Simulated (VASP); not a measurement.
A run of VASP 6.6.1 is set up as follows.

Contents of INCAR:

```
PREC = Accurate ; ENCUT = 500
EDIFF = 1E-8 ; ISMEAR = -1
SIGMA = 0.05 ; LREAL = False
LASPH = True ; NELM = 120
ALGO = Normal ; ISIF = 2
LWAVE = False ; LCHARG = False
GGA = PE ; IBRION = 8
NSW = 1 ; GGA_COMPAT = False
```

KPOINTS

```
regular mesh
0
Gamma
  6 6 6
```

The input POSCAR:

```
NaCl
1.0
    3.5021900000      0.0000000000      0.0000000000
    0.0000000000      3.5021900000      0.0000000000
    0.0000000000      0.0000000000      3.5021900000
Cl Na
1 1
Direct
    0.5000000000      0.5000000000      0.5000000000
    0.0000000000      0.0000000000      0.0000000000
```

Potentials or basis: VASP PAW PBE potentials, release 64 (Cl, Na_pv).

Run with:

```bash
$ cat potpaw_PBE.64/Cl/POTCAR potpaw_PBE.64/Na_pv/POTCAR > POTCAR
$ mpirun -np 1 vasp_std > vasp.out
```

Question: Estimate the highest phonon frequency at Γ, LO-TO splitting left out.

Answer: 78 cm⁻¹.

Phonon frequencies in cm⁻¹ (negative: imaginary):
```tsv
q point	frequencies
(0.000, 0.000, 0.000)	-2 -2 -2 78 78 78
```

The PBE phonon run behind this took 53 s (wall time) on one MPI rank of AMD EPYC 7R13 (Zen 3). The host was shared, so the time is rough.
